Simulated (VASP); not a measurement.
Write the native input for VASP 6.6.1 that does the following.

```yaml
Task: single point
Functional: PBE
Potentials_or_basis: VASP PAW PBE potentials, release 64 (Si, B, W_sv)
Cutoff: 520 eV
k_mesh: 4 × 4 × 4
Occupations: gaussian, width 0.1 eV
Spin: no spin polarisation
Dipole_correction: no
Further_INCAR_settings: ALGO = Normal; EDIFF = 1e-07; NBANDS = 26
```

The structure of Si4BW lies in POSCAR:

```
Si4BW
1.0
    3.8268675500      0.0000000000      0.0000000000
    0.0000000000      3.8268675500      0.0000000000
    0.0000000000      0.0000000000      5.7571743500
Si B W
4 1 1
Direct
    0.2264615300      0.2264615300      0.0000000000
    0.7735384700      0.7735384700      0.0000000000
    0.7735384700      0.2264615300      0.0000000000
    0.2264615300      0.7735384700      0.0000000000
    0.5000000000      0.5000000000      0.0000000000
    0.0000000000      0.0000000000      0.5000000000
```

The cell was generated, and may not be a known phase.

One way to write it, as run:

INCAR

```
SYSTEM = Si4BW
PREC     = Accurate       ! precision mode
ENCUT    = 520            ! plane-wave cutoff, eV
EDIFF    = 1E-7           ! SCF threshold, eV
ISMEAR   = 0              ! smearing method
SIGMA    = 0.1            ! smearing width, eV
LREAL    = .FALSE.        ! projectors in reciprocal space
LASPH    = .TRUE.         ! aspherical terms in the spheres
NELM     = 60             ! most SCF steps
ALGO     = Normal         ! electronic algorithm
ISIF     = 2              ! what is computed and relaxed
LWAVE    = .FALSE.        ! write WAVECAR
LCHARG   = .FALSE.        ! write CHGCAR
GGA      = PE             ! functional
NBANDS   = 26             ! bands
```

KPOINTS

```
regular mesh
0
G
  4 4 4
  0 0 0
```

Potentials or basis: VASP PAW PBE potentials, release 64 (Si, B, W_sv).

Run with:

```sh
$ cat potpaw_PBE.64/Si/POTCAR potpaw_PBE.64/B/POTCAR potpaw_PBE.64/W_sv/POTCAR > POTCAR
$ mpirun -np 1 vasp_std > vasp.out
```

Results of the run:

| Item | Value |
| --- | --- |
| Pressure | 154.9 GPa |
| Largest force | 6.506 eV/Å |
| Band gap on the k mesh | zero (an odd number of electrons rules out a gap without spin polarisation) |

Caveat: the k points lie up to 0.41 Å⁻¹ apart, too coarse for converged energies and pressures of a metal; spin-orbit coupling is left out, which moves the levels of the heavy elements; an odd number of electrons without spin polarisation forces a metal; a magnetic or distorted state may lie lower.

Run time: 30 s on 1 thread of Intel(R) Xeon(R) Platinum 8488C (Sapphire Rapids), on a shared host, peak memory 0.2 GiB.
